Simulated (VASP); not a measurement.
# P (Pm-3m) in VASP: notebook

P is run at these levels: PBE+D3(BJ), PBEsol; tasks: single point.

Everything below comes from runs of VASP 6.6.1. Logs are shortened: lines on timing, memory, paths and dates and some standing lists are left out, and cuts for length are marked.

**1. The cell of the first run**

Symmetry: Pm-3m, No. 221, cubic system. The conventional cell has a = 2.407 Å, b = 2.407 Å, c = 2.407 Å, α = 90.00°, β = 90.00°, γ = 90.00°. P (site symmetry m-3m) has 6 P at 2.41 Å within 3.2 Å.

This isn't the form of P at room conditions, which is orthorhombic.

**2. Single point, PBE+D3(BJ)**

POSCAR

```
P
1.0
    2.4072602641      0.0000000000      0.0000000000
    0.0000000000      2.4072602641      0.0000000000
    0.0000000000      0.0000000000      2.4073686090
P
1
Direct
    0.0000000000      0.0000000000      0.0000000000
```

INCAR.step1

```
PREC = Accurate
ENCUT = 520
EDIFF = 1E-6
ISMEAR = 0
SIGMA = 0.1
LREAL = False
LASPH = True
NELM = 100
ALGO = Normal
ISIF = 2
LWAVE = False
LCHARG = True
GGA = PE
IVDW = 12
NBANDS = 8
```

KPOINTS.step1

```
regular mesh
0
Gamma
  18 18 18
```

INCAR.step2

```
PREC = Accurate
ENCUT = 520
EDIFF = 1E-6
ISMEAR = -5
SIGMA = 0.1
LREAL = False
LASPH = True
NELM = 100
ALGO = Normal
ISIF = 2
LWAVE = False
LCHARG = False
GGA = PE
IVDW = 12
LORBIT = 11
NBANDS = 8
NEDOS = 2001
ICHARG = 11
```

KPOINTS.step2

```
regular mesh
0
Gamma
  27 27 27
```

Potentials or basis: VASP PAW PBE potentials, release 64 (P).

Launch:

```console
$ cat potpaw_PBE.64/P/POTCAR > POTCAR
$ cp INCAR.step1 INCAR
$ cp KPOINTS.step1 KPOINTS
$ mpirun -np 1 vasp_std > vasp.out
$ cp INCAR.step2 INCAR
$ cp KPOINTS.step2 KPOINTS
$ mpirun -np 1 vasp_std > vasp.out
```

OUTCAR:

```text
PREC = Accurate
   ENCUT = 520
   EDIFF = 1E-6
   ISMEAR = -5
   LREAL = False
   LASPH = True
   NELM = 100
   ISIF = 2
   GGA = PE
   IVDW = 12
   LORBIT = 11
   ICHARG = 11
 IVDW          = 12

 ion  position               nearest neighbor table
   1  0.000  0.000  0.000-

  LATTYP: Found a simple tetragonal cell.
 ALAT       =     2.4072602641
 C/A-ratio  =     1.0000450076

  Lattice vectors:

 A1 = (   2.4072602641,   0.0000000000,   0.0000000000)
 A2 = (   0.0000000000,   2.4072602641,   0.0000000000)
 A3 = (   0.0000000000,   0.0000000000,   2.4073686090)

Analysis of symmetry for initial positions (statically):
=====================================================================
 Subroutine PRICEL returns:
 Original cell was already a primitive cell.

 Routine SETGRP: Setting up the symmetry group for a
 simple tetragonal supercell.

 Subroutine GETGRP returns: Found 16 space group operations
 (whereof 16 operations were pure point group operations)
 out of a pool of 16 trial point group operations.

The static configuration has the point symmetry D_4h.

Analysis of symmetry for dynamics (positions and initial velocities):
=====================================================================
 Subroutine PRICEL returns:
 Original cell was already a primitive cell.

 Routine SETGRP: Setting up the symmetry group for a
 simple tetragonal supercell.

 Subroutine GETGRP returns: Found 16 space group operations
 (whereof 16 operations were pure point group operations)
 out of a pool of 16 trial point group operations.

The dynamic configuration has the point symmetry D_4h.

 Subroutine INISYM returns: Found 16 space group operations
 (whereof 16 operations are pure point group operations),
 and found     1 'primitive' translations

----------------------------------------------------------------------------------------

                                     Primitive cell

  volume of cell :      13.9505

  direct lattice vectors                    reciprocal lattice vectors
     2.407260264  0.000000000  0.000000000     0.415410006  0.000000000  0.000000000
     0.000000000  2.407260264  0.000000000     0.000000000  0.415410006  0.000000000
     0.000000000  0.000000000  2.407368609     0.000000000  0.000000000  0.415391310

  length of vectors
     2.407260264  2.407260264  2.407368609     0.415410006  0.415410006  0.415391310

  position of ions in fractional coordinates (direct lattice)
     0.000000000  0.000000000  0.000000000

[... 83 lines left out ...]
   ISIF   =      2    stress and relaxation
   ISYM   =      2    0-nonsym 1-usesym 2-fastsym
   POTIM  = 0.5000    time-step for ionic-motion
   TEBEG  =    0.0;   TEEND  =   0.0 temperature during run
   PSTRESS=    0.0 pullay stress
   NELECT =       5.0000    total number of electrons
   NUPDOWN=      -1.0000    fix difference up-down
   EMIN   =  10.00;   EMAX   =-10.00  energy-range for DOS
   EFERMI =   0.00;   METHOD = LEGACY
   ISMEAR =    -5;   SIGMA  =   0.10  broadening in eV -4-tet -1-fermi 0-gaus
   EFERMI_NEDOS =   21; number of points for ismear=-14 and -15
   IALGO  =     38    algorithm
   IMIX   =      4    mixing-type and parameters
     AMIX     =   0.40;   BMIX     =  1.00
     AMIX_MAG =   1.60;   BMIX_MAG =  1.00
  volume/ion in A,a.u.               =      13.95        94.14
  Fermi-wavevector in a.u.,A,eV,Ry     =   1.162881  2.197526 18.399052  1.352292
  Thomas-Fermi vector in A             =   2.299437
   LORBIT       =     11    0 simple, 1 ext, 2 COOP (PROOUT), +10 PAW based schemes
   GGA     = PE    functional components
   LHFCALC =     F    Hartree Fock is set to
   AEXX    =    0.0000 exact exchange contribution
   IVDW    =    12    specifies the selected vdW correction
   LEPSILON=     F    determine dielectric tensor
   LRPA    =     F    only Hartree local field effects (RPA)
 non-spin polarized calculation
 Fermi weights with tetrahedron method with Bloechl corrections
  energy-cutoff  :      520.00
  volume of cell :       13.95
 maximum number of plane-waves:       389
 NGX is ok and might be reduce to    18

 number of electron       4.9999998 magnetization

 Free energy of the ion-electron system (eV)
  ---------------------------------------------------
  ext. energy  EPLUGINS =         0.00000000
  ---------------------------------------------------
  free energy    TOTEN  =        -5.26164854 eV

  energy without entropy =       -5.26164854  energy(sigma->0) =       -5.26164854

 E-fermi :  10.2948     XC(G=0): -11.4692

 val. band max:       10.3163298246   @ k =   0.2222   0.2222   0.3333
 cond. band min:      10.2874501137   @ k =   0.4444   0.4444   0.4815
 fundamental gap:     -0.0288797109
 Fermi energy:        10.2947787001

 k-point     1 :       0.0000    0.0000    0.0000
  band No.  band energies     occupation
      1      -6.6816      2.00000
      2      15.5186      0.00000
      3      15.5206      0.00000
      4      15.5206      0.00000
      5      17.0059      0.00000
      6      17.0065      0.00000
      7      25.0675      0.00000
      8      35.2643      0.00000
[... 243 lines left out ...]
 k-point    24 :       0.3704    0.0370    0.0000
  band No.  band energies     occupation
      1      -3.5658      2.00000
      2       3.4550      2.00000
      3      17.0210      0.00000
      4      17.7946      0.00000
      5      19.7397      0.00000
      6      25.0696      0.00000
      7      26.2906      0.00000
      8      26.3211      0.00000

 [... further k-points ...]

------------------------ aborting loop because EDIFF is reached ----------------------------------------

 Edisp (eV)   -0.50651

 E8    (eV) :    -0.1914

  FORCE on cell =-STRESS in cart. coord.  units (eV):
  Direction    XX          YY          ZZ          XY          YZ          ZX
  --------------------------------------------------------------------------------------
  -------------------------------------------------------------------------------------
  Total      -0.01670    -0.01670    -0.01615     0.00000     0.00000     0.00000
  in kB      -1.91755    -1.91755    -1.85461     0.00000     0.00000     0.00000
  external pressure =       -1.90 kB  Pullay stress =        0.00 kB

 VOLUME and BASIS-vectors are now :
 -----------------------------------------------------------------------------
  energy-cutoff  :      520.00
  volume of cell :       13.95
      direct lattice vectors                 reciprocal lattice vectors
     2.407260264  0.000000000  0.000000000     0.415410006  0.000000000  0.000000000
     0.000000000  2.407260264  0.000000000     0.000000000  0.415410006  0.000000000
     0.000000000  0.000000000  2.407368609     0.000000000  0.000000000  0.415391310

 POSITION                                       TOTAL-FORCE (eV/Angst)
 -----------------------------------------------------------------------------------
      0.00000      0.00000      0.00000         0.000000      0.000000      0.000000
 -----------------------------------------------------------------------------------
    total drift:                                0.000000      0.000000      0.000000

  FREE ENERGIE OF THE ION-ELECTRON SYSTEM (eV)
  ---------------------------------------------------
  free  energy   TOTEN  =        -5.7681582334 eV

  energy  without entropy=       -5.7681582334  energy(sigma->0) =       -5.76815823

 total charge

# of ion       s       p       d       tot
------------------------------------------
    1        1.065   1.355   0.000   2.420
```

OSZICAR.step1:

```text
N       E                     dE             d eps       ncg     rms          rms(c)
DAV:   1     0.537602287052E+00    0.53760E+00   -0.21769E+03  9232   0.453E+02
DAV:   2    -0.520191969827E+01   -0.57395E+01   -0.54560E+01 12680   0.497E+01
DAV:   3    -0.525339244684E+01   -0.51473E-01   -0.51433E-01 10064   0.521E+00
DAV:   4    -0.525346536313E+01   -0.72916E-04   -0.72916E-04 13952   0.211E-01
DAV:   5    -0.525346543118E+01   -0.68050E-07   -0.67816E-07 10088   0.360E-03    0.499E+00
DAV:   6    -0.525367552352E+01   -0.21009E-03   -0.57987E-04 11752   0.216E-01    0.296E+00
DAV:   7    -0.525429717977E+01   -0.62166E-03   -0.15658E-03 10448   0.370E-01    0.115E-01
DAV:   8    -0.525438712467E+01   -0.89945E-04   -0.66110E-05 12072   0.652E-02    0.119E-02
DAV:   9    -0.525439286972E+01   -0.57451E-05   -0.44892E-06 11144   0.165E-02    0.246E-03
DAV:  10    -0.525439321246E+01   -0.34274E-06   -0.50506E-07 11088   0.531E-03
   1 F= -.57609029E+01 E0= -.57599076E+01  d E =-.199056E-02
```

Wall time 85 s (1 thread of Intel Xeon Platinum 8259CL at 2.50GHz (Skylake/Cascade Lake), shared host); peak memory 0.27 GiB.

Results:

```
Valence electrons inside the program's atomic spheres : P 2.42
Dispersion energy per atom                            : -0.507 eV
```

Levels at points of the mesh, in eV from the Fermi level:
| k point | band 1 | band 2 | band 3 | band 4 | band 5 | band 6 | band 7 | band 8 |
| --- | --- | --- | --- | --- | --- | --- | --- | --- |
| (0.00, 0.00, 0.00) | -16.98 | 5.22 | 5.23 | 5.23 | 6.71 | 6.71 | 14.77 | 24.97 |

Caveat: an odd number of electrons without spin polarisation forces a metal; a magnetic or distorted state may lie lower.

**3. Single point, PBEsol**

POSCAR is that of step 2.

INCAR.step1

```
  PREC = Accurate
  ENCUT = 520
  EDIFF = 1E-6
  ISMEAR = 0
  SIGMA = 0.1
  LREAL = F
  LASPH = T
  NELM = 100
  ALGO = Normal
  ISIF = 2
  LWAVE = F
  LCHARG = T
  GGA = PS
  NBANDS = 8
```

KPOINTS.step1

```
Automatic mesh
0
Gamma
  18 18 18
```

INCAR.step2

```
  PREC = Accurate
  ENCUT = 520
  EDIFF = 1E-6
  ISMEAR = -5
  SIGMA = 0.1
  LREAL = F
  LASPH = T
  NELM = 100
  ALGO = Normal
  ISIF = 2
  LWAVE = F
  LCHARG = F
  GGA = PS
  LORBIT = 11
  NBANDS = 8
  NEDOS = 2001
  ICHARG = 11
```

KPOINTS.step2

```
Automatic mesh
0
Gamma
  27 27 27
```

Potentials or basis: VASP PAW PBE potentials, release 64 (P).

Launch:

```console
$ cat potpaw_PBE.64/P/POTCAR > POTCAR
$ cp INCAR.step1 INCAR
$ cp KPOINTS.step1 KPOINTS
$ mpirun -np 1 vasp_std > vasp.out
$ cp INCAR.step2 INCAR
$ cp KPOINTS.step2 KPOINTS
$ mpirun -np 1 vasp_std > vasp.out
```

OUTCAR:

```text
PREC = Accurate
   ENCUT = 520
   EDIFF = 1E-6
   ISMEAR = -5
   LREAL = F
   LASPH = T
   NELM = 100
   ISIF = 2
   GGA = PS
   LORBIT = 11
   ICHARG = 11

 ion  position               nearest neighbor table
   1  0.000  0.000  0.000-

  LATTYP: Found a simple tetragonal cell.
 ALAT       =     2.4072602641
 C/A-ratio  =     1.0000450076

  Lattice vectors:

 A1 = (   2.4072602641,   0.0000000000,   0.0000000000)
 A2 = (   0.0000000000,   2.4072602641,   0.0000000000)
 A3 = (   0.0000000000,   0.0000000000,   2.4073686090)

Analysis of symmetry for initial positions (statically):
=====================================================================
 Subroutine PRICEL returns:
 Original cell was already a primitive cell.

 Routine SETGRP: Setting up the symmetry group for a
 simple tetragonal supercell.

 Subroutine GETGRP returns: Found 16 space group operations
 (whereof 16 operations were pure point group operations)
 out of a pool of 16 trial point group operations.

The static configuration has the point symmetry D_4h.

Analysis of symmetry for dynamics (positions and initial velocities):
=====================================================================
 Subroutine PRICEL returns:
 Original cell was already a primitive cell.

 Routine SETGRP: Setting up the symmetry group for a
 simple tetragonal supercell.

 Subroutine GETGRP returns: Found 16 space group operations
 (whereof 16 operations were pure point group operations)
 out of a pool of 16 trial point group operations.

The dynamic configuration has the point symmetry D_4h.

 Subroutine INISYM returns: Found 16 space group operations
 (whereof 16 operations are pure point group operations),
 and found     1 'primitive' translations

[... 116 lines left out ...]
  Fermi-wavevector in a.u.,A,eV,Ry     =   1.162881  2.197526 18.399052  1.352292
  Thomas-Fermi vector in A             =   2.299437
   LORBIT       =     11    0 simple, 1 ext, 2 COOP (PROOUT), +10 PAW based schemes
   GGA     = PS    functional components
   LHFCALC =     F    Hartree Fock is set to
   AEXX    =    0.0000 exact exchange contribution
   IVDW    =     0    specifies the selected vdW correction
   LEPSILON=     F    determine dielectric tensor
   LRPA    =     F    only Hartree local field effects (RPA)
 non-spin polarized calculation
 Fermi weights with tetrahedron method with Bloechl corrections
  energy-cutoff  :      520.00
  volume of cell :       13.95
 maximum number of plane-waves:       389
 NGX is ok and might be reduce to    18

 number of electron       4.9999998 magnetization

 Free energy of the ion-electron system (eV)
  ---------------------------------------------------
  ext. energy  EPLUGINS =         0.00000000
  ---------------------------------------------------
  free energy    TOTEN  =        -5.77060937 eV

  energy without entropy =       -5.77060937  energy(sigma->0) =       -5.77060937

 E-fermi :  10.2456     XC(G=0): -11.5644

 val. band max:       10.2745847747   @ k =   0.2222   0.2222   0.3333
 cond. band min:      10.2559702007   @ k =   0.4444   0.4444   0.4815
 fundamental gap:     -0.0186145740
 Fermi energy:        10.2455663937

 k-point     1 :       0.0000    0.0000    0.0000
  band No.  band energies     occupation
      1      -6.7446      2.00000
      2      15.4553      0.00000
      3      15.4572      0.00000
      4      15.4572      0.00000
      5      16.9905      0.00000
      6      16.9911      0.00000
      7      24.8024      0.00000
      8      35.2935      0.00000
[... 243 lines left out ...]
 k-point    24 :       0.3704    0.0370    0.0000
  band No.  band energies     occupation
      1      -3.6190      2.00000
      2       3.3747      2.00000
      3      16.9778      0.00000
      4      17.7391      0.00000
      5      19.7371      0.00000
      6      24.9353      0.00000
      7      26.2445      0.00000
      8      26.2504      0.00000

 [... further k-points ...]

------------------------ aborting loop because EDIFF is reached ----------------------------------------

  FORCE on cell =-STRESS in cart. coord.  units (eV):
  Direction    XX          YY          ZZ          XY          YZ          ZX
  --------------------------------------------------------------------------------------
  -------------------------------------------------------------------------------------
  Total        0.2024738      0.2024738      0.2030533      0.0000000     -0.0000000     -0.0000000
  in kB       23.2536338     23.2536338     23.3201778      0.0000000     -0.0000000     -0.0000000
  external PRESSURE =      23.2758152 kB  Pullay stress =       0.0000000 kB

 VOLUME and BASIS-vectors are now :
 -----------------------------------------------------------------------------
  energy-cutoff  :      520.00
  volume of cell :       13.95
      direct lattice vectors                 reciprocal lattice vectors
     2.407260264  0.000000000  0.000000000     0.415410006  0.000000000  0.000000000
     0.000000000  2.407260264  0.000000000     0.000000000  0.415410006  0.000000000
     0.000000000  0.000000000  2.407368609     0.000000000  0.000000000  0.415391310

 POSITION                                       TOTAL-FORCE (eV/Angst)
 -----------------------------------------------------------------------------------
      0.00000      0.00000      0.00000         0.000000      0.000000      0.000000
 -----------------------------------------------------------------------------------
    total drift:                                0.000000      0.000000      0.000000

  FREE ENERGIE OF THE ION-ELECTRON SYSTEM (eV)
  ---------------------------------------------------
  free  energy   TOTEN  =        -5.7706093750 eV

  energy  without entropy=       -5.7706093750  energy(sigma->0) =       -5.77060937

 total charge

# of ion       s       p       d       tot
------------------------------------------
    1        1.063   1.347   0.000   2.410
```

OUTCAR.step1:

```text
PREC = Accurate
   ENCUT = 520
   EDIFF = 1E-6
   ISMEAR = 0
   LREAL = F
   LASPH = T
[... 481 lines left out ...]

 POSITION                                       TOTAL-FORCE (eV/Angst)
 -----------------------------------------------------------------------------------
      0.00000      0.00000      0.00000         0.000000      0.000000      0.000000
 -----------------------------------------------------------------------------------
    total drift:                               -0.000000      0.000000      0.000000

  FREE ENERGIE OF THE ION-ELECTRON SYSTEM (eV)
  ---------------------------------------------------
  free  energy   TOTEN  =        -5.7636244413 eV

  energy  without entropy=       -5.7617467159  energy(sigma->0) =       -5.76268558
```

OSZICAR.step1:

```text
N       E                     dE             d eps       ncg     rms          rms(c)
DAV:   1     0.115804598212E-01    0.11580E-01   -0.21768E+03  9224   0.453E+02
DAV:   2    -0.572373687577E+01   -0.57353E+01   -0.54492E+01 12656   0.496E+01
DAV:   3    -0.577494020314E+01   -0.51203E-01   -0.51166E-01 10072   0.520E+00
DAV:   4    -0.577501090064E+01   -0.70698E-04   -0.70698E-04 13888   0.208E-01
DAV:   5    -0.577501096805E+01   -0.67411E-07   -0.66815E-07 10056   0.366E-03    0.489E+00
DAV:   6    -0.576783082635E+01    0.71801E-02   -0.70105E-04 11376   0.197E-01    0.288E+00
DAV:   7    -0.576359902988E+01    0.42318E-02   -0.16399E-03  9232   0.323E-01    0.890E-02
DAV:   8    -0.576362284991E+01   -0.23820E-04   -0.37471E-05 13400   0.510E-02    0.147E-02
DAV:   9    -0.576362442724E+01   -0.15773E-05   -0.10283E-06 10448   0.825E-03    0.198E-03
DAV:  10    -0.576362444133E+01   -0.14090E-07   -0.37701E-08  6104   0.147E-03
   1 F= -.57636244E+01 E0= -.57626856E+01  d E =-.187773E-02
```

It took 87 s on 1 thread of Intel Xeon Platinum 8259CL at 2.50GHz (Skylake/Cascade Lake), shared host; peak memory 0.27 GiB.

Results:

```yaml
Valence_electrons_inside_the_program's_atomic_spheres: P 2.41
```

Levels at points of the mesh, in eV from the Fermi level:
```
           k point  band 1  band 2  band 3  band 4  band 5  band 6
(0.00, 0.00, 0.00)  -16.99    5.21    5.21    5.21    6.74    6.75
```

Caveat: the PAW data sets were made with another functional, which shifts forces and pressure a little; an odd number of electrons without spin polarisation forces a metal; a magnetic or distorted state may lie lower.
